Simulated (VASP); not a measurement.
A run of VASP 6.6.1:

File POSCAR:

```
SiC
1.0
    0.0000000000      2.1783082565      2.1783082565
    2.1783082565      0.0000000000      2.1783082565
    2.1783082565      2.1783082565      0.0000000000
Si C
1 1
Direct
    0.7500000000      0.7500000000      0.7500000000
    0.0000000000      0.0000000000      0.0000000000
```

Contents of INCAR.step1:

```
SYSTEM = SiC
PREC = Accurate
ENCUT = 660
ISMEAR = 0
SIGMA = 0.02
LREAL = .FALSE.
LASPH = .TRUE.
NELM = 120
NBANDS = 11
GGA = PE
ALGO = Normal
EDIFF = 1E-5
LWAVE = .TRUE.
LCHARG = .FALSE.
GGA_COMPAT = .FALSE.
```

File INCAR.step2:

```
SYSTEM = SiC
PREC = Accurate
ENCUT = 660
EDIFF = 1E-6
ISMEAR = 0
SIGMA = 0.02
LREAL = .FALSE.
LASPH = .TRUE.
NELM = 120
ALGO = Normal
ISIF = 2
LWAVE = .FALSE.
LCHARG = .FALSE.
METAGGA = R2SCAN
LMIXTAU = .TRUE.
NBANDS = 11
ISTART = 1
GGA_COMPAT = .FALSE.
```

Contents of KPOINTS:

```
regular mesh
0
G
  10 10 10
  0 0 0
```

Potentials or basis: VASP PAW PBE potentials, release 64 (Si, C).

The run is started by

```console
$ cat potpaw_PBE.64/Si/POTCAR potpaw_PBE.64/C/POTCAR > POTCAR
$ cp INCAR.step1 INCAR
$ mpirun -np 1 vasp_std > vasp.out
$ cp INCAR.step2 INCAR
$ mpirun -np 1 vasp_std > vasp.out
```

Hardware: 1 thread of Intel Xeon 8481C, with other jobs on the host.

**Question.** Estimate the wall time of this run.

**Answer.** Run time: 38 s on 1 thread of Intel Xeon 8481C (shared host), peak memory 0.16 GiB. Counts: k points 47.
